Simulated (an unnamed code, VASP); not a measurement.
Al: VASP beside the unnamed code

```
CELL_PARAMETERS angstrom
0.00000 1.99161 1.99161
1.99161 0.00000 1.99161
1.99161 1.99161 0.00000
ATOMIC_POSITIONS crystal
Al 0.00000 0.00000 0.00000
```

Alike in both runs: task single point; functional LDA; k mesh 11 × 11 × 11; occupations fermi-dirac, width 0.1 eV; no spin polarisation.

|  | VASP | unnamed code |
| --- | --- | --- |
| version | VASP 6.6.1 | unnamed code |
| potentials or method | VASP PAW LDA potentials, release 64 (Al), cutoff 520 eV | plane waves (420 eV) with PAW, scalar-relativistic |
| valence electrons in the cell | 3 | 3 |

|  | VASP | unnamed code | unnamed code less VASP |
| --- | --- | --- | --- |
| pressure (GPa) | 0.2 | 0.2 | -0.08 |

LDA's correlation is that of Perdew and Zunger in VASP and of Perdew and Wang (1992) in the unnamed code.

How long it took:

- unnamed code: 0.44 s of wall time on 2 threads of an Arm Neoverse V1, started by `dft run input.yaml --threads 2 --pin off --max-ram 5120MiB --backend cpu --events-out ev --progress --plain --runs-dir out`.

Each run was timed once on a host shared with other jobs, which can slow it. A time includes anything else that the run computed. The unnamed code was a development build. These times show the scale of the cost.
